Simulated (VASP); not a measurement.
Write the native input for VASP 6.6.1 that does the following.

```yaml
Task: single point
Functional: PBE
Potentials_or_basis: VASP PAW PBE potentials, release 64 (C, F)
Cutoff: 520 eV
k_mesh: 2 × 2 × 1
Occupations: gaussian, width 0.05 eV
Spin: collinear spin, zero start
Starting_moments: "[0.0, 0.0, 0.0, 0.0, 0.0, 0.0, 0.0, 0.0, 0.0, 0.0, 0.0, 0.0, 0.0, 0.0, 0.0, 0.0, 0.0, 0.0, 0.0] μB"
Dipole_correction: no
Further_INCAR_settings: LREAL = Auto; ALGO = Normal; EDIFF = 1e-07; NBANDS = 58
```

The structure of C18F lies in POSCAR:

```
C18F
1.0
    7.3980000000      0.0000000000      0.0000000000
   -3.6990000000      6.4068560000      0.0000000000
    0.0000000000      0.0000000000     12.0000000000
C F
18 1
Direct
   -0.0008974638     -0.0061604319      0.0796726667
    0.2210005458      0.1047356145      0.0786303333
   -0.0012612343      0.3270390344      0.0782243333
    0.2204422733      0.4378918459      0.0787971667
   -0.0008853317      0.6605988959      0.0796882500
    0.2210117488      0.7716112240      0.0786444167
    0.3327342419     -0.0059589290      0.0787901667
    0.5544495931      0.1048951311      0.0782067500
    0.3322020135      0.3272188418      0.0786287500
    0.5540906765      0.4381034941      0.0796694167
    0.3322070501      0.6603243463      0.0786397500
    0.5540996655      0.7713244999      0.0796722500
    0.6655677750     -0.0063605300      0.0786886667
    0.8876091020      0.1046591339      0.0786949167
    0.6655704595      0.3272728465      0.0786920000
    0.8876062317      0.4382862671      0.0787090000
    0.6650690198      0.6601999483      0.0847815000
    0.8881714432      0.7717502937      0.0847771667
    0.7764637869      0.7157599609      0.2558918333
```

These files were run (other wordings do the same):

INCAR

```
SYSTEM = C18F
ALGO = Normal
EDIFF = 1E-7
ENCUT = 520
GGA = PE
ISIF = 2
ISMEAR = 0
ISPIN = 2
LASPH = .True.
LCHARG = .False.
LORBIT = 11
LREAL = Auto
LWAVE = .False.
MAGMOM = 0 0 0 0 0 0 0 0 0 0 0 0 0 0 0 0 0 0 0
NBANDS = 58
NELM = 150
PREC = Accurate
SIGMA = 0.05
```

KPOINTS

```
k-points
0
Gamma
  2 2 1
  0 0 0
```

Potentials or basis: VASP PAW PBE potentials, release 64 (C, F).

The run is started by

```sh
$ cat potpaw_PBE.64/C/POTCAR potpaw_PBE.64/F/POTCAR > POTCAR
$ mpirun -np 1 vasp_std > vasp.out
```

It gave:

| Property | Result |
| --- | --- |
| Largest force | 0.008 eV/Å |
| Net moment | 0.00 μB per cell |
| Valence electrons inside the program's atomic spheres | C 2.65, 2.64, 2.62 (each value once); F 5.99 |

Caveat: the k points lie up to 0.49 Å⁻¹ apart; there is no dipole correction, which matters where the two faces differ; no moment was typed at the start, so none could form.

Wall time 6.7 min on 1 thread of Intel(R) Xeon(R) 6975P-C (Granite Rapids) (shared host), peak memory 0.87 GiB.
